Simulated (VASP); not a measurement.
Input of a VASP 6.6.1 run:

INCAR

```
PREC     = Accurate       # precision mode
ENCUT    = 500            # plane-wave cutoff, eV
EDIFF    = 1E-6           # SCF threshold, eV
ISMEAR   = -1             # smearing method
SIGMA    = 0.1            # smearing width, eV
LREAL    = False          # projectors in reciprocal space
LASPH    = True           # aspherical terms in the spheres
NELM     = 120            # most SCF steps
ALGO     = Normal         # electronic algorithm
ISIF     = 2              # what is computed and relaxed
LWAVE    = False          # write WAVECAR
LCHARG   = True           # write CHGCAR
GGA      = CA             # functional
LELF     = True           # ELF
LVHAR    = True         
NBANDS   = 16             # bands
GGA_COMPAT= False
```

KPOINTS

```
Automatic mesh
0
Gamma
  15 15 12
```

POSCAR

```
ZrB2
1.0
    3.1327851049      0.0000000000      0.0000000000
   -1.5663925524      2.7130714854      0.0000000000
    0.0000000000      0.0000000000      3.4886168819
Zr B
1 2
Direct
    0.0000000000      0.0000000000      0.0000000000
    0.3333333333      0.6666666667      0.5000000000
    0.6666666667      0.3333333333      0.5000000000
```

Potentials or basis: VASP PAW LDA potentials, release 64 (Zr_sv, B).

The run is started by

```sh
$ cat potpaw_LDA.64/Zr_sv/POTCAR potpaw_LDA.64/B/POTCAR > POTCAR
$ mpirun -np 1 vasp_std > vasp.out
```

(1) What does it give for the pressure?

(2) What does it give for the band gap on the k mesh?

## Answers

(1) 0.6 GPa.

(2) zero (bands 9 and 10 overlap by 1.03 eV).

Cost: the LDA single point behind this (3 atoms in its input) took 71 s (wall time) on one MPI rank of Intel Xeon 8481C. The host was shared with other jobs.
